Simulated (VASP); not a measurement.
**NaLaS2 (CuAu-ordered zincblende type (invented)): single point with PBE0**

The system is NaLaS2 (CuAu-ordered zincblende type (invented)).

```xyz
4
Lattice="5.0085 0.0000 0.0000 0.0000 5.0085 0.0000 0.0000 0.0000 3.9527" Properties=species:S:1:pos:R:3 pbc="T T T"
Na    0.0000    0.0000    0.0000
La    2.5043    2.5043    1.9763
S     0.0000    2.5043    0.7357
S     2.5043    0.0000    3.2170
```

```json
{"Program": "VASP 6.6.1", "Task": "single point", "Functional": "PBE0", "Potentials or basis": "VASP PAW PBE potentials, release 64 (Na_pv, La, S)", "Cutoff": "520 eV", "k mesh": "4 × 4 × 4", "Occupations": "gaussian, width 0.01 eV", "Spin": "no spin polarisation", "Dipole correction": "no", "Grid for exact exchange (PRECFOCK)": "Normal", "Further INCAR settings": "ALGO = Normal; EDIFF = 1e-07; NBANDS = 23", "Share of exact exchange": "0.25"}
```

```yaml
Pressure: 1.5 GPa
Largest_force: 0.043 eV/Å
Band_gap_on_the_k_mesh: 3.59 eV (least direct gap 3.66 eV)
```

Forces on the atoms (eV/Å):
```
Na   0.000  0.000  0.000
La   0.000  0.000  0.000
S    0.000  0.000 -0.043
S    0.000  0.000  0.043
```

Stress tensor (GPa, compression positive):
```
1.24 0.00 0.00
0.00 1.24 0.00
0.00 0.00 2.05
```

Levels at points of the mesh, in eV from the valence-band top:
| k point | band 12 | band 13 | band 14 | band 15 | band 16 | band 17 | band 18 | band 19 |
| --- | --- | --- | --- | --- | --- | --- | --- | --- |
| (0.00, 0.00, 0.00) | -1.39 | -0.75 | -0.75 | -0.23 | 4.29 | 4.63 | 5.09 | 5.77 |
| (0.50, 0.00, 0.00) | -1.63 | -1.24 | -0.47 | -0.18 | 3.81 | 5.39 | 5.85 | 5.90 |
| (0.50, 0.50, 0.00) | -1.41 | -0.30 | -0.30 | -0.07 | 3.59 | 5.22 | 5.22 | 6.53 |
| (0.00, 0.00, 0.50) | -2.58 | -2.51 | -0.39 | -0.39 | 5.49 | 6.23 | 6.25 | 6.42 |
| (0.50, 0.00, 0.50) | -2.21 | -1.38 | -1.15 | -0.56 | 4.99 | 5.65 | 5.81 | 6.05 |
| (0.50, 0.50, 0.50) | -1.65 | -1.65 | -1.43 | -1.07 | 5.26 | 5.27 | 5.27 | 5.96 |

Run time: 50 min on 2 MPI ranks on Intel(R) Xeon(R) Platinum 8259CL CPU @ 2.50GHz (Skylake/Cascade Lake), with other jobs on the host, peak memory 0.27 GiB a rank.

Caveat: the PAW data sets were made with another functional, which shifts forces and pressure a little; spin-orbit coupling is left out, which moves the levels of the heavy elements. A k mesh can miss the band edges.
